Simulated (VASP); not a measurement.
# Ba4Ru (P-43m) in VASP: single point with PBE

Aim: the single point of Ba4Ru with PBE.

All numbers are computed with VASP 6.6.1; they aren't measurements. Logs are shortened: lines on timing, memory, paths and dates and some standing lists are left out, and cuts for length are marked.

## (1) The cell of the first run

Symmetry: P-43m, No. 215, cubic system. Conventional cell: a = 6.418 Å, b = 6.418 Å, c = 6.418 Å, α = 90.00°, β = 90.00°, γ = 90.00°. Within 3.6 Å of Ba (site symmetry 3m) lie 1 Ru at 2.72 Å. Within 3.6 Å of Ru (site symmetry -43m) lie 4 Ba at 2.72 Å.

The cell was generated, and may not be a known phase.

## (2) Single point, PBE

The input, INCAR:

```
SYSTEM = Ba4Ru
ALGO     = Normal         ! electronic algorithm
EDIFF    = 1E-6           ! SCF threshold, eV
ENCUT    = 560            ! plane-wave cutoff, eV
GGA      = PE             ! functional
GGA_COMPAT= .False.      
ISIF     = 2              ! what is computed and relaxed
ISMEAR   = 0              ! smearing method
LASPH    = .True.         ! aspherical terms in the spheres
LCHARG   = .False.        ! write CHGCAR
LREAL    = .False.        ! projectors in reciprocal space
LWAVE    = .False.        ! write WAVECAR
NBANDS   = 36             ! bands
NELM     = 120            ! most SCF steps
PREC     = Accurate       ! precision mode
SIGMA    = 0.1            ! smearing width, eV
```

The input, KPOINTS:

```
k-points
0
Gamma
  4 4 4
  0 0 0
```

The input, POSCAR:

```
Ba4Ru
1.0
    6.4181442933      0.0000000000      0.0000000000
    0.0000000000      6.4181442933      0.0000000000
    0.0000000000      0.0000000000      6.4181442933
Ba Ru
4 1
Direct
    0.2446162307      0.2446162307      0.2446162307
    0.7553837693      0.7553837693      0.2446162307
    0.2446162307      0.7553837693      0.7553837693
    0.7553837693      0.2446162307      0.7553837693
    0.0000000000      0.0000000000      0.0000000000
```

Potentials or basis: VASP PAW PBE potentials, release 64 (Ba_sv, Ru_sv).

Run with:

```console
cat potpaw_PBE.64/Ba_sv/POTCAR potpaw_PBE.64/Ru_sv/POTCAR > POTCAR
mpirun -np 1 vasp_std > vasp.out
```

OUTCAR:

```text
SYSTEM = Ba4Ru
   EDIFF = 1E-6
   ENCUT = 560
   GGA = PE
   ISIF = 2
   ISMEAR = 0
   LASPH = .True.
   LREAL = .False.
   NELM = 120
   PREC = Accurate

 ion  position               nearest neighbor table
   1  0.245  0.245  0.245-   5 2.72   3 4.44   4 4.44   2 4.44   3 4.54   4 4.54   2 4.54   4 4.54
                             2 4.54   3 4.54   3 4.64   2 4.64   4 4.64
   2  0.755  0.755  0.245-   5 2.72   3 4.44   4 4.44   1 4.44   3 4.54   4 4.54   1 4.54   4 4.54
                             1 4.54   3 4.54   4 4.64   3 4.64   1 4.64
   3  0.245  0.755  0.755-   5 2.72   2 4.44   4 4.44   1 4.44   2 4.54   4 4.54   1 4.54   2 4.54
                             1 4.54   4 4.54   2 4.64   4 4.64   1 4.64
   4  0.755  0.245  0.755-   5 2.72   2 4.44   3 4.44   1 4.44   2 4.54   3 4.54   1 4.54   2 4.54
                             1 4.54   3 4.54   2 4.64   3 4.64   1 4.64
   5  0.000  0.000  0.000-   1 2.72   2 2.72   3 2.72   4 2.72

  LATTYP: Found a simple cubic cell.
 ALAT       =     6.4181442933

  Lattice vectors:

 A1 = (   6.4181442933,   0.0000000000,   0.0000000000)
 A2 = (   0.0000000000,   6.4181442933,   0.0000000000)
 A3 = (   0.0000000000,   0.0000000000,   6.4181442933)

Analysis of symmetry for initial positions (statically):
=====================================================================
 Subroutine PRICEL returns:
 Original cell was already a primitive cell.

 Routine SETGRP: Setting up the symmetry group for a
 simple cubic supercell.

 Subroutine GETGRP returns: Found 24 space group operations
 (whereof 24 operations were pure point group operations)
 out of a pool of 48 trial point group operations.

The static configuration has the point symmetry T_d .

Analysis of symmetry for dynamics (positions and initial velocities):
=====================================================================
 Subroutine PRICEL returns:
 Original cell was already a primitive cell.

 Routine SETGRP: Setting up the symmetry group for a
 simple cubic supercell.

 Subroutine GETGRP returns: Found 24 space group operations
 (whereof 24 operations were pure point group operations)
 out of a pool of 48 trial point group operations.

The dynamic configuration has the point symmetry T_d .

 Subroutine INISYM returns: Found 24 space group operations
 (whereof 24 operations are pure point group operations),
 and found     1 'primitive' translations

----------------------------------------------------------------------------------------

                                     Primitive cell

  volume of cell :     264.3799

  direct lattice vectors                    reciprocal lattice vectors
     6.418144293  0.000000000  0.000000000     0.155808276  0.000000000  0.000000000
     0.000000000  6.418144293  0.000000000     0.000000000  0.155808276  0.000000000
     0.000000000  0.000000000  6.418144293     0.000000000  0.000000000  0.155808276

  length of vectors
     6.418144293  6.418144293  6.418144293     0.155808276  0.155808276  0.155808276

  position of ions in fractional coordinates (direct lattice)
     0.244616231  0.244616231  0.244616231
     0.755383769  0.755383769  0.244616231
     0.244616231  0.755383769  0.755383769
     0.755383769  0.244616231  0.755383769
     0.000000000  0.000000000  0.000000000

  ion indices of the primitive-cell ions
   primitive index   ion index
                 1           1
                 2           2
                 3           3
                 4           4
                 5           5

----------------------------------------------------------------------------------------

 KPOINTS: k-points

Automatic generation of k-mesh.
 Grid dimensions read from file:
 generate k-points for:    4    4    4

 Generating k-lattice:

  Cartesian coordinates                     Fractional coordinates (reciprocal lattice)
     0.038952069  0.000000000  0.000000000     0.250000000  0.000000000  0.000000000
     0.000000000  0.038952069  0.000000000     0.000000000  0.250000000  0.000000000
     0.000000000  0.000000000  0.038952069     0.000000000  0.000000000  0.250000000

  Length of vectors
     0.038952069  0.038952069  0.038952069

  Shift w.r.t. Gamma in fractional coordinates (k-lattice)
     0.000000000  0.000000000  0.000000000

 Subroutine IBZKPT returns following result:
 ===========================================

 Found     10 irreducible k-points:

 Following reciprocal coordinates:
            Coordinates               Weight
  0.000000  0.000000  0.000000      1.000000
  0.250000  0.000000  0.000000      6.000000
  0.500000  0.000000  0.000000      3.000000
  0.250000  0.250000  0.000000     12.000000
  0.500000  0.250000  0.000000     12.000000
  0.500000  0.500000  0.000000      3.000000
  0.250000  0.250000  0.250000      8.000000
  0.500000  0.250000  0.250000     12.000000
  0.500000  0.500000  0.250000      6.000000
  0.500000  0.500000  0.500000      1.000000
   k-points           NKPTS =     10   k-points in BZ     NKDIM =     10   number of bands    NBANDS=     36
   number of dos      NEDOS =    301   number of ions     NIONS =      5
   total plane-waves  NPLWV = 125000
   dimension x,y,z NGX =    50 NGY =   50 NGZ =   50
   dimension x,y,z NGXF=   100 NGYF=  100 NGZF=  100
   ions per type =               4   1
   NGX,Y,Z   is equivalent  to a cutoff of  12.95, 12.95, 12.95 a.u.
   NGXF,Y,Z  is equivalent  to a cutoff of  25.90, 25.90, 25.90 a.u.
 SYSTEM =  Ba4Ru
   PREC   = accura    normal or accurate (medium, high low for compatibility)
   ISTART =      0    job   : 0-new  1-cont  2-samecut
   ICHARG =      2    charge: 1-file 2-atom 10-const
   ISPIN  =      1    spin polarized calculation?
   LNONCOLLINEAR =      F non collinear calculations
   LSORBIT =      F    spin-orbit coupling
   LASPH  =      T    aspherical Exc in radial PAW
   ENCUT  =  560.0 eV  41.16 Ry    6.42 a.u.  12.38 12.38 12.38*2*pi/ulx,y,z
   NELM   =    120;   NELMIN=  2; NELMDL= -5     # of ELM steps
   EDIFF  = 0.1E-05   stopping-criterion for ELM
   LREAL  =      F    real-space projection
   EDIFFG = 0.1E-04   stopping-criterion for IOM
   NSW    =      0    number of steps for IOM
   IBRION =     -1    ionic relax: 0-MD 1-quasi-New 2-CG
   NFREE  =      0    steps in history (QN), initial steepest desc. (CG)
   ISIF   =      2    stress and relaxation
   ISYM   =      2    0-nonsym 1-usesym 2-fastsym
   POTIM  = 0.5000    time-step for ionic-motion
   TEBEG  =    0.0;   TEEND  =   0.0 temperature during run
   PSTRESS=    0.0 pullay stress
   NELECT =      56.0000    total number of electrons
   NUPDOWN=      -1.0000    fix difference up-down
   EMIN   =  10.00;   EMAX   =-10.00  energy-range for DOS
   EFERMI =   0.00;   METHOD = LEGACY
   ISMEAR =     0;   SIGMA  =   0.10  broadening in eV -4-tet -1-fermi 0-gaus
   EFERMI_NEDOS =   21; number of points for ismear=-14 and -15
   IALGO  =     38    algorithm
   IMIX   =      4    mixing-type and parameters
     AMIX     =   0.40;   BMIX     =  1.00
     AMIX_MAG =   1.60;   BMIX_MAG =  1.00
  volume/ion in A,a.u.               =      52.88       356.82
  Fermi-wavevector in a.u.,A,eV,Ry     =   0.975876  1.844138 12.957294  0.952334
  Thomas-Fermi vector in A             =   2.106450
   LORBIT       =      0    0 simple, 1 ext, 2 COOP (PROOUT), +10 PAW based schemes
   GGA     = PE    functional components
   LHFCALC =     F    Hartree Fock is set to
   AEXX    =    0.0000 exact exchange contribution
   IVDW    =     0    specifies the selected vdW correction
   LEPSILON=     F    determine dielectric tensor
   LRPA    =     F    only Hartree local field effects (RPA)
 non-spin polarized calculation
 Gauss-broadening in eV      SIGMA  =   0.10
  energy-cutoff  :      560.00
  volume of cell :      264.38
 maximum number of plane-waves:      8025
 NGX is ok and might be reduce to    50

 number of electron      56.0000011 magnetization

 Free energy of the ion-electron system (eV)
  ---------------------------------------------------
  ext. energy  EPLUGINS =         0.00000000
  ---------------------------------------------------
  free energy    TOTEN  =       -15.14635798 eV

  energy without entropy =      -15.10607975  energy(sigma->0) =      -15.12621887

 E-fermi :   2.2081     XC(G=0):  -7.6715

 val. band max:        2.1934777134   @ k =   0.2500   0.2500   0.2500
 cond. band min:       2.2829557993   @ k =   0.2500   0.2500   0.0000
 fundamental gap:      0.0894780859
 Fermi energy:         2.2080740180

 k-point     1 :       0.0000    0.0000    0.0000
  band No.  band energies     occupation
      1     -69.3657      2.00000
      2     -39.4989      2.00000
      3     -39.4989      2.00000
      4     -39.4989      2.00000
      5     -26.4102      2.00000
      6     -26.3572      2.00000
[... 28 lines left out ...]
     35       4.0848      0.00000
     36       4.1803      0.00000

 k-point     2 :       0.2500    0.0000    0.0000
  band No.  band energies     occupation
      1     -69.3656      2.00000
      2     -39.4989      2.00000
      3     -39.4989      2.00000
      4     -39.4989      2.00000
      5     -26.4032      2.00000
      6     -26.3643      2.00000
[... 28 lines left out ...]
     35       4.0382      0.00000
     36       4.2597      0.00000

 k-point     3 :       0.5000    0.0000    0.0000
  band No.  band energies     occupation
      1     -69.3656      2.00000
      2     -39.4989      2.00000
      3     -39.4989      2.00000
      4     -39.4989      2.00000
      5     -26.3909      2.00000
      6     -26.3766      2.00000
[... 28 lines left out ...]
     35       3.7308      0.00000
     36       4.3310      0.00000
[... 196 lines left out ...]
 k-point     9 :       0.5000    0.5000    0.2500
  band No.  band energies     occupation
      1     -69.3656      2.00000
      2     -39.4989      2.00000
      3     -39.4989      2.00000
      4     -39.4989      2.00000
      5     -26.3786      2.00000
      6     -26.3681      2.00000
[... 28 lines left out ...]
     35       3.7054      0.00000
     36       3.7054      0.00000

 k-point    10 :       0.5000    0.5000    0.5000
  band No.  band energies     occupation
      1     -69.3657      2.00000
      2     -39.4989      2.00000
      3     -39.4989      2.00000
      4     -39.4989      2.00000
      5     -26.3770      2.00000
      6     -26.3681      2.00000
[... 28 lines left out ...]
     35       3.8425      0.00000
     36       3.8425      0.00000

------------------------ aborting loop because EDIFF is reached ----------------------------------------

  FORCE on cell =-STRESS in cart. coord.  units (eV):
  Direction    XX          YY          ZZ          XY          YZ          ZX
  --------------------------------------------------------------------------------------
  -------------------------------------------------------------------------------------
  Total        1.5182764      1.5182764      1.5182764     -0.0000000      0.0000000      0.0000000
  in kB        9.2009571      9.2009571      9.2009571     -0.0000000      0.0000000      0.0000000
  external PRESSURE =       9.2009571 kB  Pullay stress =       0.0000000 kB

 VOLUME and BASIS-vectors are now :
 -----------------------------------------------------------------------------
  energy-cutoff  :      560.00
  volume of cell :      264.38
      direct lattice vectors                 reciprocal lattice vectors
     6.418144293  0.000000000  0.000000000     0.155808276  0.000000000  0.000000000
     0.000000000  6.418144293  0.000000000     0.000000000  0.155808276  0.000000000
     0.000000000  0.000000000  6.418144293     0.000000000  0.000000000  0.155808276

 POSITION                                       TOTAL-FORCE (eV/Angst)
 -----------------------------------------------------------------------------------
      1.56998      1.56998      1.56998         0.223369      0.223369      0.223369
      4.84816      4.84816      1.56998        -0.223369     -0.223369      0.223369
      1.56998      4.84816      4.84816         0.223369     -0.223369     -0.223369
      4.84816      1.56998      4.84816        -0.223369      0.223369     -0.223369
      0.00000      0.00000      0.00000         0.000000     -0.000000     -0.000000
 -----------------------------------------------------------------------------------
    total drift:                                0.000000      0.000000     -0.000000

  FREE ENERGIE OF THE ION-ELECTRON SYSTEM (eV)
  ---------------------------------------------------
  free  energy   TOTEN  =       -15.1463579800 eV

  energy  without entropy=      -15.1060797503  energy(sigma->0) =      -15.12621887
```

It took 2.4 min on 1 thread of Intel Xeon Platinum 8488C (Sapphire Rapids), shared host; peak memory 0.39 GiB.

Results:

| Property | Result |
| --- | --- |
| Free energy | -15.1464 eV |
| Pressure | 0.9 GPa |
| Largest force | 0.387 eV/Å |
| Band gap on the k mesh | zero (bands 28 and 29 overlap by 1.24 eV) |

Forces in eV/Å, atoms in the order of the input:
```
Ba   0.223  0.223  0.223
Ba  -0.223 -0.223  0.223
Ba   0.223 -0.223 -0.223
Ba  -0.223  0.223 -0.223
Ru   0.000  0.000  0.000
```

Levels at points of the mesh, in eV from the Fermi level:
```
           k point  band 25  band 26  band 27  band 28  band 29  band 30  band 31  band 32  band 33  band 34
(0.00, 0.00, 0.00)    -1.78    -1.78    -0.16    -0.04    -0.04    -0.04     0.65     0.65     1.88     1.88
(0.50, 0.00, 0.00)    -1.70    -1.60    -1.34     0.50     0.67     0.67     0.71     0.79     1.05     1.10
(0.50, 0.50, 0.00)    -1.56    -0.83    -0.39    -0.39    -0.29     0.73     0.84     0.84     0.92     1.10
(0.50, 0.50, 0.50)    -1.50    -1.18    -0.74    -0.74    -0.74     0.97     1.25     1.25     1.25     1.63
```

Caveat: spin-orbit coupling is left out, which moves the levels of the heavy elements.

The gap in the log of VASP goes by the Fermi energy; the results here count the filled bands.